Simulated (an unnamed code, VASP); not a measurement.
## Ge2Sb: VASP beside the unnamed code

```
Ge Sb
1.0
     3.97153    0.00000    0.00000
    -1.98577    3.43945    0.00000
     0.00000    0.00000    5.04933
Ge Sb
2 1
Direct
  0.66667 0.33333 0.64411
  0.33333 0.66667 0.35589
  0.00000 0.00000 0.00000
```

Change from the starting cell: species swapped into the ZrS2 type (P-3m1, No. 164).

Alike in both runs: functional PBE; k mesh 6 × 6 × 4; occupations gaussian, width 0.1 eV; no spin polarisation.

The unnamed code relaxed the structure, and its values are those at the end. VASP's run is a single point on that final structure, the one shown.

```csv
,VASP,unnamed code
version,VASP 6.6.1,unnamed code
potentials or method,"VASP PAW PBE potentials, release 64 (Ge_d, Sb)","scalar-relativistic, plane waves, PAW"
plane-wave cutoff (eV),520,420
valence electrons in the cell,33,43
```

The unnamed code gave:

```
gap on the k mesh at the Fermi level (eV) : none
pressure (GPa)                            : 0.0
rms of the force components (eV/Å)        : 0.005
```

Q: What did VASP give for the same quantities?

A: gap on the k mesh at the Fermi level (eV): none; pressure (GPa): -0.2; rms of the force components (eV/Å): 0.005.

A gap of «none» marks a metal or a gap that the smearing closes. The functional is the same, so the differences come from potentials, cutoffs and numerics. VASP's potentials hold 33 valence electrons a cell and the unnamed code's 43, so a difference there can come from the potentials and not from the codes.

Spin-orbit coupling is off throughout.

Time and hardware:

- unnamed code: 20 s of wall time on 1 thread of an Intel Xeon Platinum 8488C (Sapphire Rapids), started by `dft run input.yaml --threads 1 --pin off --max-ram 2560MiB --backend cpu --events-out ev --progress --plain --runs-dir out`.

Each time is that of a single run on a shared host, so it is rough. The unnamed code's time covers its whole relaxation, of 9 steps. The unnamed code was a development build. These times show the scale of the cost.
